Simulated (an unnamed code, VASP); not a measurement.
## Te in VASP and in the unnamed code

File INCAR:

```
SYSTEM = Te
PREC = Accurate
ENCUT = 500
EDIFF = 1E-6
ISMEAR = -1
SIGMA = 0.1
LREAL = .False.
LASPH = .True.
NELM = 120
ALGO = Normal
ISIF = 2
LWAVE = .False.
LCHARG = .True.
GGA = B5
ALDAX = 1.0
AGGAX = 1.0
AGGAC = 1.0
ALDAC = 0.0
LELF = .True.
LVHAR = .True.
NBANDS = 13
GGA_COMPAT = .False.
```

Contents of KPOINTS:

```
regular mesh
0
Gamma
  10 10 8
  0 0 0
```

File POSCAR:

```
Te
1.0
    4.3058198643      0.0000000000      0.0000000000
   -2.1529099321      3.7289493866      0.0000000000
    0.0000000000      0.0000000000      4.4185863204
Te
2
Direct
    0.3333333333      0.6666666667      0.2500000000
    0.6666666667      0.3333333333      0.7500000000
```

Input for the unnamed code:

```yaml
crystal:
  lattice:
    - [4.3058198643, 0.0, 0.0]
    - [-2.1529099321, 3.7289493866, 0.0]
    - [0.0, 0.0, 4.4185863204]
  atoms:
    - { symbol: Te, position: [0.3333333333, 0.6666666667, 0.25] }
    - { symbol: Te, position: [0.6666666667, 0.3333333333, 0.75] }
hamiltonian:
  xc: blyp
  pseudopotentials:
    kind: paw
    paw:
      Te: "pseudopotentials/Te.paw"
basis:
  ecutwfc: 420
  fft_grid_basis: typed
kpoints:
  mp_grid: { grid: [10, 10, 8], shift: [0, 0, 0] }
magnetization:
  spin_polarized: false
scf:
  occupations: { method: fermi_dirac, width: 0.1 }
  lower_state_search: "off"
output:
  stress: true
  write_density: true
  write_potential: true
  elf: true
  volumetric_format: npy
```

Alike in both runs: task single point; functional BLYP; k mesh 10 × 10 × 8; occupations fermi-dirac, width 0.1 eV; no spin polarisation.

|  | VASP | unnamed code |
| --- | --- | --- |
| version | VASP 6.6.1 | unnamed code |
| potentials or method | VASP PAW PBE potentials, release 64 (Te) | plane waves (420 eV) with PAW, scalar-relativistic |
| plane-wave cutoff (eV) | 500 | 420 |
| valence electrons in the cell | 12 | 32 |

The unnamed code gave:

```
pressure (GPa)                                                : -0.1
traceless stress, the component that is largest in VASP (GPa) : -0.19
```

Problem. Estimate VASP's values.

Solution. Pressure (GPa): 0.0; traceless stress, the component that is largest in VASP (GPa): -0.13.

VASP's potentials were made for PBE, not for BLYP. VASP's potentials hold 12 valence electrons a cell and the unnamed code's 32, so a difference there can come from the potentials and not from the codes.

Neither program's run includes spin-orbit coupling.

How long it took:

- unnamed code: 3.2 s of wall time on 2 threads of an Arm Neoverse V2.

Each time is that of a single run on a shared host, so it is rough. A time includes anything else that the run computed. The unnamed code was a development build. These times show the scale of the cost.
